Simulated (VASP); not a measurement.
Wanted: the native input for a VASP 6.6.1 run.

* Task: relaxation of cell and atoms
* Functional: r2SCAN
* Dispersion: D4
* Potentials or basis: VASP PAW PBE potentials, release 64 (Rh_pv)
* Cutoff: 550 eV
* k mesh: 11 × 11 × 11
* Occupations: methfessel-paxton, width 0.05 eV
* Spin: no spin polarisation
* Dipole correction: no
* Further INCAR settings: ALGO = Normal; EDIFF = 1e-07; IBRION = 2; EDIFFG = -0.01; NSW = 80; ISIF = 3

The system is Rh.

```
Rh
1.0
     0.00000    1.89785    1.89785
     1.89785    0.00000    1.89785
     1.89785    1.89785    0.00000
Rh
1
Direct
  0.00000 0.00000 0.00000
```

The input as run:

POSCAR

```
Rh
1.0
    0.0000000000      1.8978500000      1.8978500000
    1.8978500000      0.0000000000      1.8978500000
    1.8978500000      1.8978500000      0.0000000000
Rh
1
Direct
    0.0000000000      0.0000000000      0.0000000000
```

INCAR.step1

```
SYSTEM = Rh
ALGO = Normal
EDIFF = 1E-5
EDIFFG = -0.005
ENCUT = 550
GGA = PE
GGA_COMPAT = .False.
IBRION = 2
ISIF = 3
ISMEAR = 1
LASPH = .True.
LCHARG = .False.
LREAL = .False.
LWAVE = .True.
NELM = 120
NELMIN = 4
NSW = 100
PREC = Accurate
SIGMA = 0.05
```

INCAR.step2

```
SYSTEM = Rh
ALGO = Normal
EDIFF = 1E-7
EDIFFG = -0.01
ENCUT = 550
GGA_COMPAT = .False.
IBRION = 2
ISIF = 3
ISMEAR = 1
ISTART = 1
IVDW = 13
LASPH = .True.
LCHARG = .False.
LMIXTAU = .True.
LREAL = .False.
LWAVE = .False.
METAGGA = R2SCAN
NELM = 120
NELMIN = 4
NSW = 80
PREC = Accurate
SIGMA = 0.05
VDW_A1 = 0.51559235
VDW_A2 = 5.77342911
VDW_S6 = 1.0
VDW_S8 = 0.6018749
```

KPOINTS

```
k-points
0
Gamma
  11 11 11
  0 0 0
```

Potentials or basis: VASP PAW PBE potentials, release 64 (Rh_pv).

Run with:

```sh
$ cat potpaw_PBE.64/Rh_pv/POTCAR > POTCAR
$ cp INCAR.step1 INCAR
$ mpirun -np 1 vasp_std > vasp.out
$ cp INCAR.step2 INCAR
$ mpirun -np 1 vasp_std > vasp.out
```

Results of the run:

The relaxed volume is 13.66 Å³/atom, the relaxed cell is a = 2.683 Å, b = 2.683 Å, c = 2.683 Å, α = 60.00°, β = 60.00°, γ = 60.00° and the space group after relaxing (to 0.1 Å) is Fm-3m (No. 225). The energy gained by relaxing is 0.0 meV/atom and the ionic steps are 3. The pressure after relaxing is 0.0 GPa and the band gap on the k mesh is zero (an odd number of electrons rules out a gap without spin polarisation). The dispersion energy per atom is -0.283 eV.

Caveat: the PAW data sets were made with another functional, which shifts forces and pressure a little.

Run time: 5.2 min on 1 thread of Intel Xeon 8481C, with other jobs on the host, peak memory 0.15 GiB.
